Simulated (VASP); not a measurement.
# LiH (Fm-3m) in VASP: a series of runs, part 2 of 2

VASP 6.6.1. The steps go on from the part before.

**5. Relaxation of cell and atoms, PBE (8.62 Å³/atom)**

This run uses another cell than the first one, of 8.62 Å³/atom.

The input, POSCAR:

```
LiH
1.0
    0.0000000000      2.0502388037      2.0502388037
    2.0502388037      0.0000000000      2.0502388037
    2.0502388037      2.0502388037      0.0000000000
Li H
1 1
Direct
    0.0000000000      0.0000000000      0.0000000000
    0.5000000000      0.5000000000      0.5000000000
```

The input, INCAR.step1:

```
SYSTEM = LiH
GGA = PE
ISMEAR = 0
SIGMA = 0.03
LWAVE = .FALSE.
LCHARG = .FALSE.
NSW = 80
PREC = Accurate
LASPH = .TRUE.
LREAL = .FALSE.
ALGO = Normal
EDIFF = 1E-7
NELM = 120
GGA_COMPAT = .FALSE.
IBRION = 2
ISIF = 3
EDIFFG = -0.002
NELMIN = 4
ENCUT = 1050
EFERMI = MIDGAP
POTIM = 0.5
```

The input, INCAR.step4:

```
SYSTEM = LiH
GGA = PE
ISMEAR = 0
SIGMA = 0.03
LWAVE = .FALSE.
LCHARG = .FALSE.
PREC = Accurate
LASPH = .TRUE.
LREAL = .FALSE.
ALGO = Normal
EDIFF = 1E-7
NELM = 120
GGA_COMPAT = .FALSE.
ISIF = 2
ENCUT = 1050
EFERMI = MIDGAP
```

The input, KPOINTS:

```
Automatic mesh
0
Gamma
  12 12 12
  0 0 0
```

Potentials or basis: VASP PAW PBE potentials, release 64 (Li_sv, H).

Started as:

```
$ cat potpaw_PBE.64/Li_sv/POTCAR potpaw_PBE.64/H/POTCAR > POTCAR
$ cp INCAR.step1 INCAR
$ cp POSCAR.step1 POSCAR
$ mpirun -np 1 vasp_std > vasp.out
$ cp CONTCAR POSCAR
$ mpirun -np 1 vasp_std > vasp.out
$ cp CONTCAR POSCAR
$ mpirun -np 1 vasp_std > vasp.out
$ cp CONTCAR POSCAR
$ cp INCAR.step4 INCAR
$ mpirun -np 1 vasp_std > vasp.out
```

OUTCAR:

```text
SYSTEM = LiH
   GGA = PE
   ISMEAR = 0
   PREC = Accurate
   LASPH = .TRUE.
   LREAL = .FALSE.
   EDIFF = 1E-7
   NELM = 120
   ISIF = 2
   ENCUT = 1050
   EFERMI = MIDGAP

 ion  position               nearest neighbor table
   1  0.000  0.000  0.000-
   2  0.500  0.500  0.500-

  LATTYP: Found a face centered cubic cell.
 ALAT       =     4.0025019773

  Lattice vectors:

 A1 = (   0.0000000000,   2.0012509887,   2.0012509887)
 A2 = (   2.0012509887,   0.0000000000,   2.0012509887)
 A3 = (   2.0012509887,   2.0012509887,   0.0000000000)

Analysis of symmetry for initial positions (statically):
=====================================================================
 Subroutine PRICEL returns:
 Original cell was already a primitive cell.

 Routine SETGRP: Setting up the symmetry group for a
 face centered cubic supercell.

 Subroutine GETGRP returns: Found 48 space group operations
 (whereof 48 operations were pure point group operations)
 out of a pool of 48 trial point group operations.

The static configuration has the point symmetry O_h .
[... 167 lines left out ...]

 E-fermi :   1.5968     XC(G=0):  -8.5278

 val. band max:        0.1073946494   @ k =   0.5000   0.5000   0.0000
 cond. band min:       3.0862991394   @ k =   0.5000   0.5000   0.0000
 fundamental gap:      2.9789044901
 Fermi energy:         1.5968468944

 k-point     1 :       0.0000    0.0000    0.0000
  band No.  band energies     occupation
      1     -44.1664      2.00000
      2      -5.3520      2.00000
      3      16.2429      0.00000
      4      18.0472      0.00000
      5      18.0472      0.00000
      6      18.0472      0.00000
[... 199 lines left out ...]
 k-point    24 :      -0.4167    0.1667    0.0000
  band No.  band energies     occupation
      1     -44.1149      2.00000
      2      -2.0247      2.00000
      3       5.2214      0.00000
      4      10.3153      0.00000
      5      14.6060      0.00000
      6      15.9180      0.00000

 [... further k-points ...]

------------------------ aborting loop because EDIFF is reached ----------------------------------------

  FORCE on cell =-STRESS in cart. coord.  units (eV):
  Direction    XX          YY          ZZ          XY          YZ          ZX
  --------------------------------------------------------------------------------------
  -------------------------------------------------------------------------------------
  Total        0.0019221      0.0019221      0.0019221     -0.0000000     -0.0000000      0.0000000
  in kB        0.1921131      0.1921131      0.1921131     -0.0000000     -0.0000000      0.0000000
  external PRESSURE =       0.1921131 kB  Pullay stress =       0.0000000 kB

 VOLUME and BASIS-vectors are now :
 -----------------------------------------------------------------------------
  energy-cutoff  :     1050.00
  volume of cell :       16.03
      direct lattice vectors                 reciprocal lattice vectors
     0.000000000  2.001250989  2.001250989    -0.249843724  0.249843724  0.249843724
     2.001250989  0.000000000  2.001250989     0.249843724 -0.249843724  0.249843724
     2.001250989  2.001250989  0.000000000     0.249843724  0.249843724 -0.249843724

 POSITION                                       TOTAL-FORCE (eV/Angst)
 -----------------------------------------------------------------------------------
      0.00000      0.00000      0.00000         0.000000     -0.000000     -0.000000
      2.00125      2.00125      2.00125        -0.000000      0.000000      0.000000
 -----------------------------------------------------------------------------------
    total drift:                               -0.000000      0.000000      0.000000

  FREE ENERGIE OF THE ION-ELECTRON SYSTEM (eV)
  ---------------------------------------------------
  free  energy   TOTEN  =        -6.1270798515 eV

  energy  without entropy=       -6.1270798515  energy(sigma->0) =       -6.12707985
```

OUTCAR.step2:

```text
SYSTEM = LiH
   GGA = PE
   ISMEAR = 0
   NSW = 80
   PREC = Accurate
   LASPH = .TRUE.
   LREAL = .FALSE.
[... 451 lines left out ...]
      0.00000      0.00000      0.00000         0.000000     -0.000000     -0.000000
      2.00125      2.00125      2.00125        -0.000000      0.000000      0.000000
 -----------------------------------------------------------------------------------
    total drift:                               -0.000000      0.000000      0.000000

  FREE ENERGIE OF THE ION-ELECTRON SYSTEM (eV)
  ---------------------------------------------------
  free  energy   TOTEN  =        -6.1270798515 eV

  energy  without entropy=       -6.1270798515  energy(sigma->0) =       -6.12707985

 reached required accuracy - stopping structural energy minimisation
```

Wall time 47 s (1 thread of Intel Xeon 6975P-C (Granite Rapids), shared host); peak memory 0.18 GiB.

What came out:

* Free energy: -6.1271 eV
* Relaxed volume: 8.02 Å³/atom
* Relaxed cell: a = 2.830 Å, b = 2.830 Å, c = 2.830 Å, α = 60.00°, β = 60.00°, γ = 60.00°
* Space group after relaxing (to 0.1 Å): Fm-3m (No. 225)
* Energy gained by relaxing: 4.5 meV/atom
* Ionic steps: 6
* Pressure after relaxing: 0.0 GPa
* Band gap on the k mesh: 2.98 eV

Step by step:
```
step  energy change (eV)  largest force (eV/Å)  pressure (GPa)  volume (Å³)
   1              0.0000                0.0000           -2.33        17.24
   2             -0.0040                0.0000           -1.80        16.93
   3             -0.0091                0.0000           -0.23        16.14
   4             -0.0092                0.0000            0.01        16.03
   5             -0.0090                0.0000            0.02        16.03
   6             -0.0090                0.0000            0.02        16.03
```

Final structure:
```xyz
2
Lattice="0.0000 2.0013 2.0013 2.0013 0.0000 2.0013 2.0013 2.0013 0.0000" Properties=species:S:1:pos:R:3 pbc="T T T"
Li    0.0000    0.0000    0.0000
H     2.0013    2.0013    2.0013
```

**6. The runs side by side**

```tsv
task	level	cell	k mesh	cutoff (eV)	smearing	dipole correction	tolerance level	purpose	passes	gap on the mesh (eV)	pressure (GPa)	relaxed volume (Å³/atom)
single point	PBEsol	a = 2.841 Å, angles 60.0°, 2 atoms	11 × 11 × 11	750	fermi-dirac 0.05 eV	no	-	-	-	2.95	-1.1	-
single point	PBEsol	a = 2.861 Å, angles 60.0°, 2 atoms	11 × 11 × 11	750	fermi-dirac 0.05 eV	no	-	-	-	2.96	-1.8	-
relaxation of cell and atoms	PBE	relaxed from a = 2.899 Å, angles 60.0°, 2 atoms	7 × 7 × 7	750	gaussian 0.03 eV	-	tight	cell	2	3.48	-0.1	8.01
relaxation of cell and atoms	PBE	relaxed from a = 2.899 Å, angles 60.0°, 2 atoms	12 × 12 × 12	1050	gaussian 0.03 eV	-	tight	cell	3	2.98	0.0	8.02
```

Alike in all rows: potentials or basis VASP PAW PBE potentials, release 64 (Li_sv, H); no spin polarisation.

Caveats: an odd mesh through Γ misses points on the zone boundary, where band edges can lie (at least some runs); the PAW data sets were made with another functional, which shifts forces and pressure a little (at least some runs).

Total energies depend on the potentials used, so only differences within one code and one set of settings carry meaning.
